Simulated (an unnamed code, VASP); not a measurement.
HfZr3Te8 in VASP and in the unnamed code

```
CELL_PARAMETERS angstrom
7.93995 0.00000 0.00000
-3.96998 6.87620 0.00000
0.00000 0.00000 7.09500
ATOMIC_POSITIONS crystal
Zr 0.00000 0.50000 0.00000
Zr 0.50000 0.00000 0.00000
Zr 0.50000 0.50000 0.00000
Hf 0.00000 0.00000 0.00000
Te 0.16566 0.33132 0.25289
Te 0.16566 0.83434 0.25289
Te 0.66667 0.33333 0.25406
Te 0.66868 0.83434 0.25289
Te 0.33132 0.16566 0.74711
Te 0.33333 0.66667 0.74594
Te 0.83434 0.16566 0.74711
Te 0.83434 0.66868 0.74711
```

Alike in both runs: functional PBE; k mesh 6 × 6 × 6; occupations gaussian, width 0.1 eV; no spin polarisation.

The unnamed code relaxed the structure, and its values are those at the end. VASP's run is a single point on that final structure, the one shown.

|  | VASP | unnamed code |
| --- | --- | --- |
| version | VASP 6.6.1 | unnamed code |
| potentials or method | VASP PAW PBE potentials, release 64 (Zr_sv, Hf_pv, Te) | scalar-relativistic, plane waves, PAW |
| plane-wave cutoff (eV) | 520 | 420 |
| valence electrons in the cell | 94 | 190 |

The unnamed code gave:

```
gap on the k mesh at the Fermi level (eV) : none
pressure (GPa)                            : 0.0
rms of the force components (eV/Å)        : 0.002
```

Question: Which values does VASP return?

Answer: gap on the k mesh at the Fermi level (eV): none; pressure (GPa): 0.0; rms of the force components (eV/Å): 0.008.

A gap of «none» marks a metal or a gap that the smearing closes. VASP's potentials hold 94 valence electrons a cell and the unnamed code's 190, so a difference there can come from the potentials and not from the codes.

Neither program's run includes spin-orbit coupling.

How long it took:

|  | VASP | unnamed code |
| --- | --- | --- |
| wall time | not given | 9.1 min |
| run on | 1 core | 1 thread |
| processor | Intel Xeon Platinum 8488C (Sapphire Rapids) | Arm Neoverse V2 |
| launch command | `mpirun -np 1 vasp_std > vasp.out` | `dft run input.yaml --threads 1 --pin off --max-ram 2560MiB --backend cpu --events-out ev --progress --plain --runs-dir out` |

Each run was timed once on a host shared with other jobs, which can slow it. The unnamed code's time covers its whole relaxation, of 6 steps. The unnamed code was a development build.
